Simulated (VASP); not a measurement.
Here is a VASP 6.6.1 calculation.

The input INCAR:

```
ALGO = Normal
EDIFF = 1E-6
ENCUT = 520
GGA = PE
ISIF = 2
ISMEAR = 0
IVDW = 12
KPAR = 2
LASPH = T
LCHARG = F
LREAL = Auto
LWAVE = F
NBANDS = 205
NCORE = 2
NELM = 100
PREC = Accurate
SIGMA = 0.01
```

File KPOINTS:

```
k-points
0
Gamma
  2 2 2
```

POSCAR

```
W14Se27
1.0
    1.6395202770     -8.5191972597      0.0000000000
    6.5580811083      5.6794648397      0.0000000000
    0.0000000000      0.0000000000     12.7928245273
W Se
14 27
Direct
    0.8901529432      0.5127036596      0.2480077145
    0.4872963404      0.3774492836      0.2480077145
    0.0466907815      0.2397829366      0.2513356215
    0.7602170634      0.8069078449      0.2513356215
    0.3333333333      0.6666666667      0.2531684548
    0.6225507164      0.1098470568      0.2480077145
    0.1930921551      0.9533092185      0.2513356215
    0.6666666667      0.3333333333      0.7505521334
    0.2381350618      0.1904360768      0.7496204781
    0.8095639232      0.0476989850      0.7496204781
    0.5238166982      0.6189649479      0.7495693858
    0.0951482497      0.4761833018      0.7495693858
    0.3810350521      0.9048517503      0.7495693858
    0.9523010150      0.7618649382      0.7496204781
    0.2461709374      0.1936129754      0.3811981076
    0.8063870246      0.0525579620      0.3811981076
    0.5259913584      0.6102195581      0.3822841826
    0.0842281997      0.4740086416      0.3822841826
    0.3897804419      0.9157718003      0.3822841826
    0.9474420380      0.7538290626      0.3811981076
    0.9054601406      0.5243496277      0.8815219378
    0.4756503723      0.3811105129      0.8815219378
    0.0477322101      0.2381260271      0.8813681251
    0.7618739729      0.8096061830      0.8813681251
    0.3333333333      0.6666666667      0.8812373022
    0.6188894871      0.0945398594      0.8815219378
    0.1903938170      0.9522677899      0.8813681251
    0.6666666667      0.3333333333      0.1098146795
    0.2404578581      0.1930227531      0.1201947686
    0.8069772469      0.0474351050      0.1201947686
    0.5210609595      0.6152902460      0.1206911982
    0.0942292865      0.4789390405      0.1206911982
    0.3847097540      0.9057707135      0.1206911982
    0.9525648950      0.7595421419      0.1201947686
    0.9036675381      0.5230716086      0.6182209480
    0.4769283914      0.3805959295      0.6182209480
    0.0477001675      0.2381075007      0.6179002778
    0.7618924993      0.8095926667      0.6179002778
    0.3333333333      0.6666666667      0.6178134047
    0.6194040705      0.0963324619      0.6182209480
    0.1904073333      0.9522998325      0.6179002778
```

Potentials or basis: VASP PAW PBE potentials, release 64 (W_sv, Se).

Run with:

```bash
$ cat potpaw_PBE.64/W_sv/POTCAR potpaw_PBE.64/Se/POTCAR > POTCAR
$ mpirun -np 4 vasp_std > vasp.out
```

Problem. Estimate the largest force.

Solution. 0.053 eV/Å.

Problem. Predict the dispersion energy per atom.

Solution. -0.464 eV.

Forces on the atoms (eV/Å):
```
W   -0.021  0.012  0.021
W    0.000 -0.024  0.021
W    0.000 -0.001  0.009
W    0.001  0.000  0.009
W    0.000  0.000  0.015
W    0.021  0.012  0.021
W   -0.001  0.001  0.009
W    0.000  0.000  0.001
W    0.000  0.000  0.000
W    0.000  0.000  0.000
W    0.000  0.000  0.000
W    0.000  0.000  0.000
W    0.000  0.000  0.000
W    0.000  0.000  0.000
Se   0.003  0.005  0.039
Se  -0.006  0.000  0.039
Se  -0.001  0.003  0.031
Se   0.003 -0.001  0.031
Se  -0.002 -0.003  0.031
Se   0.003 -0.005  0.039
Se  -0.003  0.001  0.049
Se   0.000 -0.003  0.049
Se  -0.001  0.001  0.049
Se   0.000 -0.001  0.049
Se   0.000  0.000  0.050
Se   0.003  0.002  0.049
Se   0.001  0.001  0.049
Se   0.000  0.000 -0.048
Se  -0.006  0.002 -0.049
Se   0.001 -0.006 -0.049
Se   0.002 -0.001 -0.053
Se  -0.002 -0.001 -0.053
Se   0.000  0.002 -0.053
Se   0.005  0.004 -0.049
Se   0.003  0.000 -0.042
Se  -0.001  0.002 -0.042
Se   0.000  0.002 -0.045
Se  -0.001 -0.001 -0.045
Se   0.000  0.000 -0.044
Se  -0.001 -0.002 -0.042
Se   0.001  0.000 -0.045
```

Caveat: the cell differs from its parent crystal (atoms taken out, then relaxed in part).

Timing: the PBE+D3(BJ) single point behind this (41 atoms in its input) needed 10 min of wall time on 4 MPI ranks of virtual AMD Turin. The host was shared with other jobs, which can slow a run.
